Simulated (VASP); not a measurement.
# TePb in VASP: relaxation of cell and atoms with PBE

Aim: the relaxation of cell and atoms of TePb with PBE.

Everything below comes from runs of VASP 6.6.1. Logs are shortened: lines on timing, memory, paths and dates and some standing lists are left out, and cuts for length are marked.

### 1 The cell of the first run

The cell holds a slab with vacuum, 2 atoms: a = 4.260 Å, b = 4.260 Å, c = 22.000 Å, α = 90.00°, β = 90.00°, γ = 90.00°.

### 2 Relaxation of cell and atoms, PBE

Contents of INCAR:

```
PREC = Accurate
ENCUT = 500
EDIFF = 1E-7
ISMEAR = -1
SIGMA = 0.03
LREAL = F
LASPH = T
NELM = 120
ALGO = Normal
ISIF = 3
LWAVE = F
LCHARG = F
LDIPOL = T
IDIPOL = 3
DIPOL = 0.5 0.5 0.500
GGA = PE
IBRION = 2
NSW = 80
EDIFFG = -0.01
GGA_COMPAT = F
NELMIN = 4
NELMDL = -8
```

Contents of KPOINTS:

```
regular mesh
0
Gamma
  8 8 1
```

Contents of POSCAR:

```
TePb
1.0
    4.2600000000      0.0000000000      0.0000000000
    0.0000000000      4.2600000000      0.0000000000
    0.0000000000      0.0000000000     22.0000000000
Pb Te
1 1
Direct
    0.0000000000      0.0000000000      0.5000000000
    0.5000000000      0.5000000000      0.5000000000
```

Potentials or basis: VASP PAW PBE potentials, release 64 (Pb_d, Te).

Launch:

```sh
$ cat potpaw_PBE.64/Pb_d/POTCAR potpaw_PBE.64/Te/POTCAR > POTCAR
$ mpirun -np 1 vasp_std > vasp.out
```

OUTCAR:

```text
PREC = Accurate
   ENCUT = 500
   EDIFF = 1E-7
   ISMEAR = -1
   LREAL = F
   LASPH = T
   NELM = 120
   ISIF = 3
   GGA = PE
   IBRION = 2
   NSW = 80
   EDIFFG = -0.01
   NELMIN = 4
   NELMDL = -8

 ion  position               nearest neighbor table
   1  0.000  0.000  0.500-   2 3.01   2 3.01   2 3.01   2 3.01
   2  0.500  0.500  0.500-   1 3.01   1 3.01   1 3.01   1 3.01

  LATTYP: Found a simple tetragonal cell.
 ALAT       =     4.2600000000
 C/A-ratio  =     5.1643192488

  Lattice vectors:

 A1 = (   4.2600000000,   0.0000000000,   0.0000000000)
 A2 = (   0.0000000000,   4.2600000000,   0.0000000000)
 A3 = (   0.0000000000,   0.0000000000,  22.0000000000)

Analysis of symmetry for initial positions (statically):
=====================================================================
 Subroutine PRICEL returns:
 Original cell was already a primitive cell.

 Routine SETGRP: Setting up the symmetry group for a
 simple tetragonal supercell.

 Subroutine GETGRP returns: Found 16 space group operations
 (whereof 16 operations were pure point group operations)
 out of a pool of 16 trial point group operations.

The static configuration has the point symmetry D_4h.

Analysis of symmetry for dynamics (positions and initial velocities):
=====================================================================
 Subroutine PRICEL returns:
 Original cell was already a primitive cell.

 Routine SETGRP: Setting up the symmetry group for a
 simple tetragonal supercell.

 Subroutine GETGRP returns: Found 16 space group operations
 (whereof 16 operations were pure point group operations)
 out of a pool of 16 trial point group operations.

The dynamic configuration has the point symmetry D_4h.

 Subroutine INISYM returns: Found 16 space group operations
 (whereof 16 operations are pure point group operations),
 and found     1 'primitive' translations

----------------------------------------------------------------------------------------

                                     Primitive cell

  volume of cell :     399.2472

  direct lattice vectors                    reciprocal lattice vectors
     4.260000000  0.000000000  0.000000000     0.234741784  0.000000000  0.000000000
     0.000000000  4.260000000  0.000000000     0.000000000  0.234741784  0.000000000
     0.000000000  0.000000000 22.000000000     0.000000000  0.000000000  0.045454545

  length of vectors
     4.260000000  4.260000000 22.000000000     0.234741784  0.234741784  0.045454545

  position of ions in fractional coordinates (direct lattice)
     0.000000000  0.000000000  0.500000000
     0.500000000  0.500000000  0.500000000

  ion indices of the primitive-cell ions
   primitive index   ion index
                 1           1
                 2           2

----------------------------------------------------------------------------------------

 KPOINTS: regular mesh

Automatic generation of k-mesh.
 Grid dimensions read from file:
 generate k-points for:    8    8    1

 Generating k-lattice:

  Cartesian coordinates                     Fractional coordinates (reciprocal lattice)
     0.029342723  0.000000000  0.000000000     0.125000000  0.000000000  0.000000000
     0.000000000  0.029342723  0.000000000     0.000000000  0.125000000  0.000000000
     0.000000000  0.000000000  0.045454545     0.000000000  0.000000000  1.000000000

  Length of vectors
     0.029342723  0.029342723  0.045454545

  Shift w.r.t. Gamma in fractional coordinates (k-lattice)
     0.000000000  0.000000000  0.000000000

 Subroutine IBZKPT returns following result:
 ===========================================

 Found     15 irreducible k-points:

 Following reciprocal coordinates:
            Coordinates               Weight
  0.000000  0.000000  0.000000      1.000000
  0.125000  0.000000  0.000000      4.000000
  0.250000  0.000000  0.000000      4.000000
  0.375000  0.000000  0.000000      4.000000
  0.500000  0.000000  0.000000      2.000000
  0.125000  0.125000  0.000000      4.000000
  0.250000  0.125000  0.000000      8.000000
  0.375000  0.125000  0.000000      8.000000
  0.500000  0.125000  0.000000      4.000000
  0.250000  0.250000  0.000000      4.000000
  0.375000  0.250000  0.000000      8.000000
  0.500000  0.250000  0.000000      4.000000
  0.375000  0.375000  0.000000      4.000000
  0.500000  0.375000  0.000000      4.000000
  0.500000  0.500000  0.000000      1.000000
   k-points           NKPTS =     15   k-points in BZ     NKDIM =     15   number of bands    NBANDS=     14
   number of dos      NEDOS =    301   number of ions     NIONS =      2
   total plane-waves  NPLWV = 163840
   dimension x,y,z NGX =    32 NGY =   32 NGZ =  160
   dimension x,y,z NGXF=    64 NGYF=   64 NGZF=  320
   ions per type =               1   1
   NGX,Y,Z   is equivalent  to a cutoff of  12.49, 12.49, 12.09 a.u.
   NGXF,Y,Z  is equivalent  to a cutoff of  24.98, 24.98, 24.18 a.u.
 SYSTEM =  unknown system
   PREC   = accura    normal or accurate (medium, high low for compatibility)
   ISTART =      0    job   : 0-new  1-cont  2-samecut
   ICHARG =      2    charge: 1-file 2-atom 10-const
   ISPIN  =      1    spin polarized calculation?
   LNONCOLLINEAR =      F non collinear calculations
   LSORBIT =      F    spin-orbit coupling
   LASPH  =      T    aspherical Exc in radial PAW
   ENCUT  =  500.0 eV  36.75 Ry    6.06 a.u.   7.77  7.77 40.11*2*pi/ulx,y,z
   NELM   =    120;   NELMIN=  4; NELMDL= -8     # of ELM steps
   EDIFF  = 0.1E-06   stopping-criterion for ELM
   LREAL  =      F    real-space projection
   EDIFFG = -.1E-01   stopping-criterion for IOM
   NSW    =     80    number of steps for IOM
   IBRION =      2    ionic relax: 0-MD 1-quasi-New 2-CG
   NFREE  =      1    steps in history (QN), initial steepest desc. (CG)
   ISIF   =      3    stress and relaxation
   ISYM   =      2    0-nonsym 1-usesym 2-fastsym
   POTIM  = 0.5000    time-step for ionic-motion
   TEBEG  =    0.0;   TEEND  =   0.0 temperature during run
   PSTRESS=    0.0 pullay stress
   NELECT =      20.0000    total number of electrons
   NUPDOWN=      -1.0000    fix difference up-down
   EMIN   =  10.00;   EMAX   =-10.00  energy-range for DOS
   EFERMI =   0.00;   METHOD = LEGACY
   ISMEAR =    -1;   SIGMA  =   0.03  broadening in eV -4-tet -1-fermi 0-gaus
   EFERMI_NEDOS =   21; number of points for ismear=-14 and -15
   IALGO  =     38    algorithm
   IMIX   =      4    mixing-type and parameters
     AMIX     =   0.40;   BMIX     =  1.00
     AMIX_MAG =   1.60;   BMIX_MAG =  1.00
  volume/ion in A,a.u.               =     199.62      1347.13
  Fermi-wavevector in a.u.,A,eV,Ry     =   0.603491  1.140433  4.955262  0.364202
  Thomas-Fermi vector in A             =   1.656492
   LORBIT       =      0    0 simple, 1 ext, 2 COOP (PROOUT), +10 PAW based schemes
   GGA     = PE    functional components
   LHFCALC =     F    Hartree Fock is set to
   AEXX    =    0.0000 exact exchange contribution
   IVDW    =     0    specifies the selected vdW correction
   LEPSILON=     F    determine dielectric tensor
   LRPA    =     F    only Hartree local field effects (RPA)
 conjugate gradient relaxation of ions
 non-spin polarized calculation
  energy-cutoff  :      500.00
  volume of cell :      399.25
 maximum number of plane-waves:     10172
 NGX is ok and might be reduce to    32
   NGX = 15   NGY = 15   NGZ = 81

 dipolmoment           0.000000      0.000000      0.000000 electrons x Angstroem

--------------------------------------- Ionic step        1  -------------------------------------------

 number of electron      20.0000003 magnetization

 Free energy of the ion-electron system (eV)
  ---------------------------------------------------
  ext. energy  EPLUGINS =         0.00000000
  ---------------------------------------------------
  free energy    TOTEN  =        -6.47176533 eV

  energy without entropy =       -6.46915572  energy(sigma->0) =       -6.47046052

------------------------ aborting loop because EDIFF is reached ----------------------------------------

  FORCE on cell =-STRESS in cart. coord.  units (eV):
  Direction    XX          YY          ZZ          XY          YZ          ZX
  --------------------------------------------------------------------------------------
  -------------------------------------------------------------------------------------
  Total        4.0726258      4.0726258     -0.0150358      0.0000000      0.0000000      0.0000000
  in kB       16.3434300     16.3434300     -0.0603384      0.0000000      0.0000000      0.0000000
  external PRESSURE =      10.8755072 kB  Pullay stress =       0.0000000 kB
[... 133 lines left out ...]
--------------------------------------- Ionic step        5  -------------------------------------------

 number of electron      19.9999999 magnetization

 dipolmoment           0.000000      0.000000     -0.000000 electrons x Angstroem

 Free energy of the ion-electron system (eV)
  ---------------------------------------------------
  ext. energy  EPLUGINS =         0.00000000
  ---------------------------------------------------
  free energy    TOTEN  =        -6.67032403 eV

  energy without entropy =       -6.66972524  energy(sigma->0) =       -6.67002463

 E-fermi :  -2.5384     XC(G=0):  -1.9794

 val. band max:       -2.6378444604   @ k =   0.5000   0.0000   0.0000
 cond. band min:      -2.4351496415   @ k =   0.5000   0.0000   0.0000
 fundamental gap:      0.2026948189
 Fermi energy:        -2.5383946852

 k-point     1 :       0.0000    0.0000    0.0000
  band No.  band energies     occupation
      1     -20.0353      2.00000
      2     -19.9431      2.00000
      3     -19.9431      2.00000
      4     -19.7966      2.00000
      5     -19.7942      2.00000
      6     -13.9440      2.00000
      7      -9.2050      2.00000
      8      -4.9110      2.00000
      9      -4.7596      2.00000
     10      -4.7596      2.00000
     11      -0.5314      0.00000
     12       0.5176      0.00000
     13       1.4311      0.00000
     14       1.6540      0.00000
[... 223 lines left out ...]
  band No.  band energies     occupation
      1     -20.0101      2.00000
      2     -19.9485      2.00000
      3     -19.9485      2.00000
      4     -19.8486      2.00000
      5     -19.7606      2.00000
      6     -12.4744      2.00000
      7     -10.7015      2.00000
      8      -6.5181      2.00000
      9      -6.5181      2.00000
     10      -3.4872      2.00000
     11      -1.7215      0.00000
     12       2.0077      0.00000
     13       2.0077      0.00000
     14       3.6029      0.00000

------------------------ aborting loop because EDIFF is reached ----------------------------------------

 vacuum level on the upper side and lower side of the slab       (xc-potential included)        -0.095        -0.095

  FORCE on cell =-STRESS in cart. coord.  units (eV):
  Direction    XX          YY          ZZ          XY          YZ          ZX
  --------------------------------------------------------------------------------------
  -------------------------------------------------------------------------------------
  Total        0.0117449      0.0117449     -0.0092349      0.0000000      0.0000000      0.0000000
  in kB        0.0424013      0.0424013     -0.0333396      0.0000000      0.0000000      0.0000000
  external PRESSURE =       0.0171543 kB  Pullay stress =       0.0000000 kB

 VOLUME and BASIS-vectors are now :
 -----------------------------------------------------------------------------
  energy-cutoff  :      500.00
  volume of cell :      443.79
      direct lattice vectors                 reciprocal lattice vectors
     4.492317677 -0.000000000 -0.000000000     0.222602245  0.000000000  0.000000000
    -0.000000000  4.492317677 -0.000000000     0.000000000  0.222602245  0.000000000
    -0.000000000 -0.000000000 21.990681934     0.000000000  0.000000000  0.045473806
[... 8 lines left out ...]
  FREE ENERGIE OF THE ION-ELECTRON SYSTEM (eV)
  ---------------------------------------------------
  free  energy   TOTEN  =        -6.6703240340 eV

  energy  without entropy=       -6.6697252352  energy(sigma->0) =       -6.67002463

 reached required accuracy - stopping structural energy minimisation

 vacuum level on the upper side and lower side of the slab         1.444         1.444
```

Wall time 11 min (1 thread of Intel Xeon (Emerald Rapids), shared host); peak memory 0.5 GiB.

Results:

```
Free energy                           : -6.6703 eV
Relaxed cell                          : a = 4.492 Å, b = 4.492 Å, c = 21.991 Å, α = 90.00°, β = 90.00°, γ = 90.00°
Space group after relaxing (to 0.1 Å) : P4/mmm (No. 123)
Energy gained by relaxing             : 99.3 meV/atom
Ionic steps                           : 5
Band gap on the k mesh                : 0.20 eV
```

The path:
```tsv
step	energy change (eV)	largest force (eV/Å)	pressure (GPa)	volume (Å³)
1	0.0000	0.0000	1.09	399.25
2	-0.0963	0.0000	-0.53	481.37
3	-0.1985	0.0000	0.01	443.46
4	-0.1985	0.0000	-0.01	444.37
5	-0.1986	0.0000	0.00	443.79
```

Final structure:
```yaml
crystal:
  lattice:
    - [4.49232, 0.00000, 0.00000]
    - [0.00000, 4.49232, 0.00000]
    - [0.00000, 0.00000, 21.99068]
  atoms:
    - { symbol: Pb, position: [0.00000, 0.00000, 0.50000] }
    - { symbol: Te, position: [0.50000, 0.50000, 0.50000] }
```

Caveat: the relaxation moved the vacuum too, so the length across it says nothing of the material; spin-orbit coupling is left out, which moves the levels of the heavy elements.
